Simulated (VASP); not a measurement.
# BAs (m.b) in VASP: single point with PBEsol+D3(BJ)

Aim: the single point of BAs (m.b) with PBEsol+D3(BJ).

All numbers are computed with VASP 6.6.1; they aren't measurements. Logs are shortened: lines on timing, memory, paths and dates and some standing lists are left out, and cuts for length are marked.

## Step 1: The cell of the first run

The cell holds a slab with vacuum, 2 atoms: a = 3.350 Å, b = 3.350 Å, c = 21.680 Å, α = 90.00°, β = 90.00°, γ = 120.00°.

## Step 2: Single point, PBEsol+D3(BJ)

INCAR

```
  PREC = Accurate
  ENCUT = 420
  EDIFF = 1E-6
  ISMEAR = 0
  SIGMA = 0.04
  LREAL = False
  LASPH = True
  NELM = 120
  ALGO = Normal
  ISIF = 2
  LWAVE = False
  LCHARG = False
  LDIPOL = True
  IDIPOL = 3
  DIPOL = 0.5 0.5 0.658
  GGA = PS
  IVDW = 12
  NBANDS = 11
  GGA_COMPAT = False
  NELMDL = -8
```

KPOINTS

```
regular mesh
0
Gamma
  12 12 1
```

POSCAR

```
BAs
1.0
    3.3499583702      0.0000000000      0.0000000000
   -1.6749791851      2.9011490502      0.0000000000
    0.0000000000      0.0000000000     21.6800000000
B As
1 1
Direct
    0.3333333333      0.6666666667      0.6591296102
    0.0000000000      0.0000000000      0.6563155490
```

Potentials or basis: VASP PAW PBE potentials, release 64 (B, As).

The run is started by

```console
$ cat potpaw_PBE.64/B/POTCAR potpaw_PBE.64/As/POTCAR > POTCAR
$ mpirun -np 1 vasp_std > vasp.out
```

OUTCAR:

```text
PREC = Accurate
   ENCUT = 420
   EDIFF = 1E-6
   ISMEAR = 0
   LREAL = False
   LASPH = True
   NELM = 120
   ISIF = 2
   GGA = PS
   IVDW = 12
   NELMDL = -8
 IVDW          = 12

 ion  position               nearest neighbor table
   1  0.333  0.667  0.659-   2 1.94   2 1.94   2 1.94
   2  0.000  0.000  0.656-   1 1.94   1 1.94   1 1.94

  LATTYP: Found a hexagonal cell.
 ALAT       =     3.3499583702
 C/A-ratio  =     6.4717222139

  Lattice vectors:

 A1 = (   3.3499583702,   0.0000000000,   0.0000000000)
 A2 = (  -1.6749791851,   2.9011490502,   0.0000000000)
 A3 = (   0.0000000000,   0.0000000000,  21.6800000000)

Analysis of symmetry for initial positions (statically):
=====================================================================
 Subroutine PRICEL returns:
 Original cell was already a primitive cell.

 Routine SETGRP: Setting up the symmetry group for a
 hexagonal supercell.

 Subroutine GETGRP returns: Found  6 space group operations
 (whereof  6 operations were pure point group operations)
 out of a pool of 24 trial point group operations.

The static configuration has the point symmetry C_3v.

Analysis of symmetry for dynamics (positions and initial velocities):
=====================================================================
 Subroutine PRICEL returns:
 Original cell was already a primitive cell.

 Routine SETGRP: Setting up the symmetry group for a
 hexagonal supercell.

 Subroutine GETGRP returns: Found  6 space group operations
 (whereof  6 operations were pure point group operations)
 out of a pool of 24 trial point group operations.

The dynamic configuration has the point symmetry C_3v.

 Subroutine INISYM returns: Found  6 space group operations
 (whereof  6 operations are pure point group operations),
 and found     1 'primitive' translations

----------------------------------------------------------------------------------------

                                     Primitive cell

  volume of cell :     210.7020

  direct lattice vectors                    reciprocal lattice vectors
     3.349958370  0.000000000  0.000000000     0.298511172  0.172345506  0.000000000
    -1.674979185  2.901149050  0.000000000     0.000000000  0.344691011  0.000000000
     0.000000000  0.000000000 21.680000000     0.000000000  0.000000000  0.046125461

  length of vectors
     3.349958370  3.349958370 21.680000000     0.344691011  0.344691011  0.046125461

  position of ions in fractional coordinates (direct lattice)
     0.333333333  0.666666667  0.659129610
     0.000000000  0.000000000  0.656315549

  ion indices of the primitive-cell ions
   primitive index   ion index
                 1           1
                 2           2

----------------------------------------------------------------------------------------

 KPOINTS: regular mesh

Automatic generation of k-mesh.
 Grid dimensions read from file:
 generate k-points for:   12   12    1

 Generating k-lattice:

  Cartesian coordinates                     Fractional coordinates (reciprocal lattice)
     0.024875931  0.014362125  0.000000000     0.083333333  0.000000000  0.000000000
     0.000000000  0.028724251  0.000000000     0.000000000  0.083333333  0.000000000
     0.000000000  0.000000000  0.046125461     0.000000000  0.000000000  1.000000000

  Length of vectors
     0.028724251  0.028724251  0.046125461

  Shift w.r.t. Gamma in fractional coordinates (k-lattice)
     0.000000000  0.000000000  0.000000000

 Subroutine IBZKPT returns following result:
 ===========================================

 Found     19 irreducible k-points:

 Following reciprocal coordinates:
            Coordinates               Weight
  0.000000  0.000000  0.000000      1.000000
  0.083333  0.000000  0.000000      6.000000
  0.166667  0.000000  0.000000      6.000000
  0.250000  0.000000  0.000000      6.000000
  0.333333  0.000000  0.000000      6.000000
  0.416667  0.000000  0.000000      6.000000
[... 11 lines left out ...]
  0.333333  0.250000  0.000000     12.000000
  0.333333  0.333333  0.000000      2.000000
   k-points           NKPTS =     19   k-points in BZ     NKDIM =     19   number of bands    NBANDS=     11
   number of dos      NEDOS =    301   number of ions     NIONS =      2
   total plane-waves  NPLWV =  86400
   dimension x,y,z NGX =    24 NGY =   24 NGZ =  150
   dimension x,y,z NGXF=    48 NGYF=   48 NGZF=  300
   ions per type =               1   1
   NGX,Y,Z   is equivalent  to a cutoff of  11.91, 11.91, 11.50 a.u.
   NGXF,Y,Z  is equivalent  to a cutoff of  23.82, 23.82, 23.00 a.u.
 SYSTEM =  unknown system
   PREC   = accura    normal or accurate (medium, high low for compatibility)
   ISTART =      0    job   : 0-new  1-cont  2-samecut
   ICHARG =      2    charge: 1-file 2-atom 10-const
   ISPIN  =      1    spin polarized calculation?
   LNONCOLLINEAR =      F non collinear calculations
   LSORBIT =      F    spin-orbit coupling
   LASPH  =      T    aspherical Exc in radial PAW
   ENCUT  =  420.0 eV  30.87 Ry    5.56 a.u.   5.60  5.60 36.23*2*pi/ulx,y,z
   NELM   =    120;   NELMIN=  2; NELMDL= -8     # of ELM steps
   EDIFF  = 0.1E-05   stopping-criterion for ELM
   LREAL  =      F    real-space projection
   EDIFFG = 0.1E-04   stopping-criterion for IOM
   NSW    =      0    number of steps for IOM
   IBRION =     -1    ionic relax: 0-MD 1-quasi-New 2-CG
   NFREE  =      0    steps in history (QN), initial steepest desc. (CG)
   ISIF   =      2    stress and relaxation
   ISYM   =      2    0-nonsym 1-usesym 2-fastsym
   POTIM  = 0.5000    time-step for ionic-motion
   TEBEG  =    0.0;   TEEND  =   0.0 temperature during run
   PSTRESS=    0.0 pullay stress
   NELECT =       8.0000    total number of electrons
   NUPDOWN=      -1.0000    fix difference up-down
   EMIN   =  10.00;   EMAX   =-10.00  energy-range for DOS
   EFERMI =   0.00;   METHOD = LEGACY
   ISMEAR =     0;   SIGMA  =   0.04  broadening in eV -4-tet -1-fermi 0-gaus
   EFERMI_NEDOS =   21; number of points for ismear=-14 and -15
   IALGO  =     38    algorithm
   IMIX   =      4    mixing-type and parameters
     AMIX     =   0.40;   BMIX     =  1.00
     AMIX_MAG =   1.60;   BMIX_MAG =  1.00
  volume/ion in A,a.u.               =     105.35       710.94
  Fermi-wavevector in a.u.,A,eV,Ry     =   0.550235  1.039794  4.119287  0.302759
  Thomas-Fermi vector in A             =   1.581715
   LORBIT       =      0    0 simple, 1 ext, 2 COOP (PROOUT), +10 PAW based schemes
   GGA     = PS    functional components
   LHFCALC =     F    Hartree Fock is set to
   AEXX    =    0.0000 exact exchange contribution
   IVDW    =    12    specifies the selected vdW correction
   LEPSILON=     F    determine dielectric tensor
   LRPA    =     F    only Hartree local field effects (RPA)
 non-spin polarized calculation
 Gauss-broadening in eV      SIGMA  =   0.04
  energy-cutoff  :      420.00
  volume of cell :      210.70
 maximum number of plane-waves:      4165
 NGX is ok and might be reduce to    24
   NGX = 11   NGY = 11   NGZ = 73

 dipolmoment           0.000000      0.000000     -0.000001 electrons x Angstroem

 number of electron       8.0000001 magnetization

 dipolmoment           0.000000      0.000000      0.002903 electrons x Angstroem

 Free energy of the ion-electron system (eV)
  ---------------------------------------------------
  ext. energy  EPLUGINS =         0.00000000
  ---------------------------------------------------
  free energy    TOTEN  =       -11.24341522 eV

  energy without entropy =      -11.24341522  energy(sigma->0) =      -11.24341522

 E-fermi :  -3.3283     XC(G=0):  -2.0007

 val. band max:       -3.5695512005   @ k =   0.3333   0.3333   0.0000
 cond. band min:      -2.8348409263   @ k =   0.3333   0.3333   0.0000
 fundamental gap:      0.7347102742
 Fermi energy:        -3.3283183377

 k-point     1 :       0.0000    0.0000    0.0000
  band No.  band energies     occupation
      1     -17.5371      2.00000
      2      -7.6298      2.00000
      3      -5.0353      2.00000
      4      -5.0353      2.00000
      5       0.1111      0.00000
      6       0.6186      0.00000
      7       1.1844      0.00000
      8       1.3342      0.00000
      9       1.3342      0.00000
     10       1.4722      0.00000
     11       2.2865      0.00000

 k-point     2 :       0.0833    0.0000    0.0000
  band No.  band energies     occupation
      1     -17.4383      2.00000
      2      -7.5180      2.00000
      3      -5.6714      2.00000
      4      -5.2556      2.00000
      5       0.2288      0.00000
      6       0.6430      0.00000
      7       1.3044      0.00000
      8       1.5882      0.00000
      9       1.7202      0.00000
     10       1.7690      0.00000
     11       2.4038      0.00000

 k-point     3 :       0.1667    0.0000    0.0000
  band No.  band energies     occupation
      1     -17.1454      2.00000
      2      -7.1862      2.00000
      3      -7.0681      2.00000
      4      -5.7639      2.00000
      5       0.2307      0.00000
      6       0.6014      0.00000
      7       1.6563      0.00000
      8       1.9609      0.00000
      9       2.5656      0.00000
     10       2.8539      0.00000
     11       2.9146      0.00000
[... 197 lines left out ...]
 k-point    18 :       0.3333    0.2500    0.0000
  band No.  band energies     occupation
      1     -14.7239      2.00000
      2     -11.4413      2.00000
      3      -9.3115      2.00000
      4      -4.0828      2.00000
      5      -2.3492      0.00000
      6       2.5492      0.00000
      7       3.0661      0.00000
      8       4.2950      0.00000
      9       5.1361      0.00000
     10       5.8538      0.00000
     11       6.0495      0.00000

 k-point    19 :       0.3333    0.3333    0.0000
  band No.  band energies     occupation
      1     -14.5339      2.00000
      2     -11.4866      2.00000
      3      -9.7083      2.00000
      4      -3.5696      2.00000
      5      -2.8348      0.00000
      6       2.7491      0.00000
      7       3.2491      0.00000
      8       4.9571      0.00000
      9       5.7492      0.00000
     10       6.1521      0.00000
     11       6.6181      0.00000

------------------------ aborting loop because EDIFF is reached ----------------------------------------

 vacuum level on the upper side and lower side of the slab       (xc-potential included)         0.018        -0.035

 Edisp (eV)   -0.18436

 E8    (eV) :    -0.1179

  FORCE on cell =-STRESS in cart. coord.  units (eV):
  Direction    XX          YY          ZZ          XY          YZ          ZX
  --------------------------------------------------------------------------------------
  -------------------------------------------------------------------------------------
  Total       0.43069     0.43069    -0.01177     0.00000     0.00000     0.00000
  in kB       3.27499     3.27499    -0.08948     0.00000     0.00000     0.00000
  external pressure =        2.15 kB  Pullay stress =        0.00 kB

 VOLUME and BASIS-vectors are now :
 -----------------------------------------------------------------------------
  energy-cutoff  :      420.00
  volume of cell :      210.70
      direct lattice vectors                 reciprocal lattice vectors
     3.349958370  0.000000000  0.000000000     0.298511172  0.172345506  0.000000000
    -1.674979185  2.901149050  0.000000000     0.000000000  0.344691011  0.000000000
     0.000000000  0.000000000 21.680000000     0.000000000  0.000000000  0.046125461

 POSITION                                       TOTAL-FORCE (eV/Angst)
 -----------------------------------------------------------------------------------
     -0.00000      1.93410     14.28993        -0.000000      0.000000     -0.077281
      0.00000      0.00000     14.22892         0.000000     -0.000000      0.077281
 -----------------------------------------------------------------------------------
    total drift:                               -0.000000      0.000000      0.000100

  FREE ENERGIE OF THE ION-ELECTRON SYSTEM (eV)
  ---------------------------------------------------
  free  energy   TOTEN  =       -11.4277720434 eV

  energy  without entropy=      -11.4277720434  energy(sigma->0) =      -11.42777204

 vacuum level on the upper side and lower side of the slab         1.386         1.332
```

Run time: 50 s. Hardware: 1 thread of Intel Xeon Platinum 8375C at 2.90GHz (Ice Lake), shared host; peak memory 0.28 GiB.

Results:

- Free energy: -11.4278 eV
- Largest force: 0.077 eV/Å
- Band gap on the k mesh: 0.73 eV, direct
- Dispersion energy per atom: -0.092 eV

Forces on the atoms (eV/Å):
```
B    0.000  0.000 -0.077
As   0.000  0.000  0.077
```

Levels at points of the mesh, in eV from the valence-band top:
```csv
k point,band 2,band 3,band 4,band 5,band 6,band 7
"(0.00, 0.00, 0.00)",-4.06,-1.47,-1.47,3.68,4.19,4.75
"(0.50, 0.00, 0.00)",-8.30,-3.61,-1.08,1.42,2.59,7.60
```

Caveat: the PAW data sets were made with another functional, which shifts forces and pressure a little.
